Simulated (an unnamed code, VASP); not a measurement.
## One calculation of HfB5C2, two programs

INCAR

```
  PREC = Accurate
  ENCUT = 600
  EDIFF = 1E-6
  ISMEAR = 0
  SIGMA = 0.1
  LREAL = False
  LASPH = True
  NELM = 120
  ALGO = Normal
  ISIF = 2
  LWAVE = False
  LCHARG = False
  GGA = PE
  NBANDS = 26
  GGA_COMPAT = False
```

File KPOINTS:

```
Automatic mesh
0
Gamma
  6 6 2
```

File POSCAR:

```
HfB5C2
1.0
    2.5733663164     -1.6302263711      0.0000000000
    2.5733663164      1.6302263711      0.0000000000
   -1.6715908649      0.0000000000      7.6357592568
Hf B C
1 5 2
Direct
    0.5310109584      0.5310109584      0.9386843247
    0.9262904842      0.9262904842      0.1224026540
    0.0978205446      0.0978205446      0.6923581415
    0.8845767854      0.3827214542      0.4892892945
    0.2719138543      0.2719138543      0.1772672592
    0.3827214542      0.8845767854      0.4892892945
    0.3540563356      0.3540563356      0.3936349668
    0.7671875832      0.7671875832      0.6786421247
```

Input for the unnamed code:

```yaml
crystal:
  lattice:
    - [2.5733663164, -1.6302263711, 0.0]
    - [2.5733663164, 1.6302263711, 0.0]
    - [-1.6715908649, 0.0, 7.6357592568]
  atoms:
    - { symbol: Hf, position: [0.5310109584, 0.5310109584, 0.9386843247] }
    - { symbol: B, position: [0.9262904842, 0.9262904842, 0.122402654] }
    - { symbol: B, position: [0.0978205446, 0.0978205446, 0.6923581415] }
    - { symbol: B, position: [0.8845767854, 0.3827214542, 0.4892892945] }
    - { symbol: B, position: [0.2719138543, 0.2719138543, 0.1772672592] }
    - { symbol: B, position: [0.3827214542, 0.8845767854, 0.4892892945] }
    - { symbol: C, position: [0.3540563356, 0.3540563356, 0.3936349668] }
    - { symbol: C, position: [0.7671875832, 0.7671875832, 0.6786421247] }
basis:
  ecutwfc: 420
kpoints:
  mp_grid: { grid: [6, 6, 2] }
hamiltonian:
  xc: pbe
scf:
  occupations: { method: gaussian, width: 0.1 }
  lower_state_search: "off"
output:
  forces: true
  stress: true
  eigenvalues: true
```

Change from the starting cell: species swapped into the Bi2CO5 type (Cm, No. 8).

Alike in both runs: task single point; functional PBE; k mesh 6 × 6 × 2; occupations gaussian, width 0.1 eV; no spin polarisation.

```csv
,VASP,unnamed code
version,VASP 6.6.1,unnamed code
potentials or method,"VASP PAW PBE potentials, release 64 (Hf_pv, B, C)","scalar-relativistic, plane waves, PAW"
plane-wave cutoff (eV),600,420
valence electrons in the cell,33,49
```

```csv
,VASP,unnamed code,unnamed code less VASP
gap on the k mesh at the Fermi level (eV),none,none,-
pressure (GPa),0.7,1.0,+0.25
"traceless stress, the component that is largest in VASP (GPa)",-2.07,-1.99,+0.083
rms of the force components (eV/Å),0.115,0.113,-0.0020
```

Atom by atom the forces differ by 0.011 eV/Å (rms over components). A gap of «none» marks a metal or a gap that the smearing closes. VASP's potentials hold 33 valence electrons a cell and the unnamed code's 49, so a difference there can come from the potentials and not from the codes.

The k mesh is coarse, so the values compare programs but aren't converged. Neither program's run includes spin-orbit coupling.

Time and hardware:

|  | unnamed code | VASP |
| --- | --- | --- |
| wall time | 1.8 s | not given |
| run on | 1 thread | 1 core |
| processor | AMD EPYC 9R45 (Zen 5) | Intel Xeon 8481C |
| launch command | `dft run input.yaml --threads 1 --pin off --max-ram 2560MiB --backend cpu --events-out ev --progress --plain --runs-dir out` | `mpirun -np 1 vasp_std > vasp.out` |

Each time is that of a single run on a shared host, so it is rough. A time includes anything else that the run computed. The unnamed code was a development build. These times show the scale of the cost.
